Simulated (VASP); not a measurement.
# Ga3Se (Cmm2) in VASP: single point with PBE

Aim: the single point of Ga3Se with PBE.

Everything below comes from runs of VASP 6.6.1. Logs are shortened: lines on timing, memory, paths and dates and some standing lists are left out, and cuts for length are marked.

**1. The cell of the first run**

The structure is orthorhombic, space group Cmm2 (No. 35). The conventional cell has a = 6.472 Å, b = 6.598 Å, c = 4.649 Å, α = 90.00°, β = 90.00°, γ = 90.00°. Ga (site symmetry 2) has 4 Se at 3.02 to 3.56 Å and 8 Ga at 3.23 to 3.33 Å within 4.0 Å. Ga (site symmetry mm2) has 8 Ga at 3.23 to 3.33 Å and 4 Se at 3.25 to 3.31 Å within 4.2 Å. Within 4.0 Å of Se (site symmetry mm2) lie 12 Ga at 3.02 to 3.56 Å.

**2. Single point, PBE (strained and its atoms moved)**

File INCAR:

```
PREC = Accurate ; ENCUT = 520
EDIFF = 1E-7 ; ISMEAR = 0
SIGMA = 0.1 ; LREAL = F
LASPH = T ; NELM = 100
ALGO = Normal ; ISIF = 2
LWAVE = F ; LCHARG = T
GGA = PE ; LELF = T
LVHAR = T ; NBANDS = 30
```

File KPOINTS:

```
regular mesh
0
Gamma
  8 8 8
```

File POSCAR:

```
Ga3Se
1.0
    4.6208447625     -0.0443246500      0.0000000000
   -0.0443246500      4.6208447625      0.0000000000
    0.0000000000      0.0000000000      4.6488579413
Ga Se
3 1
Direct
    0.0000000000      0.5000000000      0.4755360866
    0.5000000000      0.0000000000      0.4755360866
    0.5000000000      0.5000000000     -0.0086040396
    0.0000000000      0.0000000000      0.0575318664
```

Potentials or basis: VASP PAW PBE potentials, release 64 (Ga_d, Se).

The run is started by

```sh
> cat potpaw_PBE.64/Ga_d/POTCAR potpaw_PBE.64/Se/POTCAR > POTCAR
> mpirun -np 1 vasp_std > vasp.out
```

OUTCAR:

```text
PREC = Accurate
   ENCUT = 520
   EDIFF = 1E-7
   ISMEAR = 0
   LREAL = F
   LASPH = T
   NELM = 100
   ISIF = 2
   GGA = PE

 ion  position               nearest neighbor table
   1  0.000  0.500  0.476-
   2  0.500  0.000  0.476-
   3  0.500  0.500  0.991-
   4  0.000  0.000  0.058-

  LATTYP: Found a base centered orthorhombic cell.
 ALAT       =     6.4721768116
 B/A-ratio  =     1.0193704600
 C/A-ratio  =     0.7182835198

  Lattice vectors:

 A1 = (   4.6208447625,  -0.0443246500,   0.0000000000)
 A2 = (  -0.0443246500,   4.6208447625,   0.0000000000)
 A3 = (   0.0000000000,   0.0000000000,   4.6488579413)

Analysis of symmetry for initial positions (statically):
=====================================================================
 Subroutine PRICEL returns:
 Original cell was already a primitive cell.

 Routine SETGRP: Setting up the symmetry group for a
 base centered orthorhombic supercell.

 Subroutine GETGRP returns: Found  4 space group operations
 (whereof  4 operations were pure point group operations)
 out of a pool of  8 trial point group operations.

The static configuration has the point symmetry C_2v.

Analysis of symmetry for dynamics (positions and initial velocities):
=====================================================================
 Subroutine PRICEL returns:
 Original cell was already a primitive cell.

 Routine SETGRP: Setting up the symmetry group for a
 base centered orthorhombic supercell.

 Subroutine GETGRP returns: Found  4 space group operations
 (whereof  4 operations were pure point group operations)
 out of a pool of  8 trial point group operations.

The dynamic configuration has the point symmetry C_2v.

 Subroutine INISYM returns: Found  4 space group operations
 (whereof  4 operations are pure point group operations),
 and found     1 'primitive' translations

----------------------------------------------------------------------------------------

                                     Primitive cell

  volume of cell :      99.2542

  direct lattice vectors                    reciprocal lattice vectors
[... 86 lines left out ...]
   LNONCOLLINEAR =      F non collinear calculations
   LSORBIT =      F    spin-orbit coupling
   LASPH  =      T    aspherical Exc in radial PAW
   ENCUT  =  520.0 eV  38.22 Ry    6.18 a.u.   8.59  8.59  8.64*2*pi/ulx,y,z
   NELM   =    100;   NELMIN=  2; NELMDL= -5     # of ELM steps
   EDIFF  = 0.1E-06   stopping-criterion for ELM
   LREAL  =      F    real-space projection
   EDIFFG = 0.1E-05   stopping-criterion for IOM
   NSW    =      0    number of steps for IOM
   IBRION =     -1    ionic relax: 0-MD 1-quasi-New 2-CG
   NFREE  =      0    steps in history (QN), initial steepest desc. (CG)
   ISIF   =      2    stress and relaxation
   ISYM   =      2    0-nonsym 1-usesym 2-fastsym
   POTIM  = 0.5000    time-step for ionic-motion
   TEBEG  =    0.0;   TEEND  =   0.0 temperature during run
   PSTRESS=    0.0 pullay stress
   NELECT =      45.0000    total number of electrons
   NUPDOWN=      -1.0000    fix difference up-down
   EMIN   =  10.00;   EMAX   =-10.00  energy-range for DOS
   EFERMI =   0.00;   METHOD = LEGACY
   ISMEAR =     0;   SIGMA  =   0.10  broadening in eV -4-tet -1-fermi 0-gaus
   EFERMI_NEDOS =   21; number of points for ismear=-14 and -15
   IALGO  =     38    algorithm
   IMIX   =      4    mixing-type and parameters
     AMIX     =   0.40;   BMIX     =  1.00
     AMIX_MAG =   1.60;   BMIX_MAG =  1.00
  volume/ion in A,a.u.               =      24.81       167.45
  Fermi-wavevector in a.u.,A,eV,Ry     =   1.257658  2.376629 21.520393  1.581704
  Thomas-Fermi vector in A             =   2.391306
   LORBIT       =      0    0 simple, 1 ext, 2 COOP (PROOUT), +10 PAW based schemes
   GGA     = PE    functional components
   LHFCALC =     F    Hartree Fock is set to
   AEXX    =    0.0000 exact exchange contribution
   IVDW    =     0    specifies the selected vdW correction
   LEPSILON=     F    determine dielectric tensor
   LRPA    =     F    only Hartree local field effects (RPA)
 non-spin polarized calculation
 Gauss-broadening in eV      SIGMA  =   0.10
  energy-cutoff  :      520.00
  volume of cell :       99.25
 maximum number of plane-waves:      2692
 NGX is ok and might be reduce to    36
   NGX = 17   NGY = 17   NGZ = 17

 number of electron      45.0000024 magnetization

 Free energy of the ion-electron system (eV)
  ---------------------------------------------------
  ext. energy  EPLUGINS =         0.00000000
  ---------------------------------------------------
  free energy    TOTEN  =       -12.23931477 eV

  energy without entropy =      -12.23218883  energy(sigma->0) =      -12.23575180

 E-fermi :   3.5696     XC(G=0):  -9.6373

 val. band max:        3.5307253059   @ k =   0.2500   0.1250   0.3750
 cond. band min:       3.5880882969   @ k =   0.5000   0.1250   0.0000
 fundamental gap:      0.0573629910
 Fermi energy:         3.5696270604

 k-point     1 :       0.0000    0.0000    0.0000
  band No.  band energies     occupation
      1     -11.4428      2.00000
      2     -11.4392      2.00000
      3     -11.4378      2.00000
      4     -11.4265      2.00000
      5     -11.4195      2.00000
      6     -11.3813      2.00000
[... 781 lines left out ...]
     29       9.0588      0.00000
     30       9.8156      0.00000

 [... further k-points ...]

------------------------ aborting loop because EDIFF is reached ----------------------------------------

  FORCE on cell =-STRESS in cart. coord.  units (eV):
  Direction    XX          YY          ZZ          XY          YZ          ZX
  --------------------------------------------------------------------------------------
  -------------------------------------------------------------------------------------
  Total       -2.1573614     -2.1573614     -2.0817265      0.0540133      0.0000000      0.0000000
  in kB      -34.8244614    -34.8244614    -33.6035520      0.8718904      0.0000000      0.0000000
  external PRESSURE =     -34.4174916 kB  Pullay stress =       0.0000000 kB

 VOLUME and BASIS-vectors are now :
 -----------------------------------------------------------------------------
  energy-cutoff  :      520.00
  volume of cell :       99.25
      direct lattice vectors                 reciprocal lattice vectors
     4.620844762 -0.044324650  0.000000000     0.216430560  0.002076073  0.000000000
    -0.044324650  4.620844762  0.000000000     0.002076073  0.216430560  0.000000000
     0.000000000  0.000000000  4.648857941     0.000000000  0.000000000  0.215106594

 POSITION                                       TOTAL-FORCE (eV/Angst)
 -----------------------------------------------------------------------------------
     -0.02216      2.31042      2.21070        -0.000000      0.000000      0.055947
      2.31042     -0.02216      2.21070         0.000000      0.000000      0.055947
      2.28826      2.28826      4.60886         0.000000      0.000000     -0.156737
      0.00000      0.00000      0.26746         0.000000      0.000000      0.044843
 -----------------------------------------------------------------------------------
    total drift:                                0.000000      0.000000      0.001838

  FREE ENERGIE OF THE ION-ELECTRON SYSTEM (eV)
  ---------------------------------------------------
  free  energy   TOTEN  =       -12.2393147726 eV

  energy  without entropy=      -12.2321888259  energy(sigma->0) =      -12.23575180
```

It took 3.7 min on 1 thread of AMD EPYC 9R45 (Zen 5), shared host; peak memory 0.34 GiB.

What came out:

```
Free energy   : -12.2393 eV
Pressure      : -3.4 GPa
Largest force : 0.157 eV/Å
```

Forces on the atoms (eV/Å):
```
Ga   0.000  0.000  0.056
Ga   0.000  0.000  0.056
Ga   0.000  0.000 -0.157
Se   0.000  0.000  0.045
```

Caveat: the cell differs from its parent crystal (strained and its atoms moved).
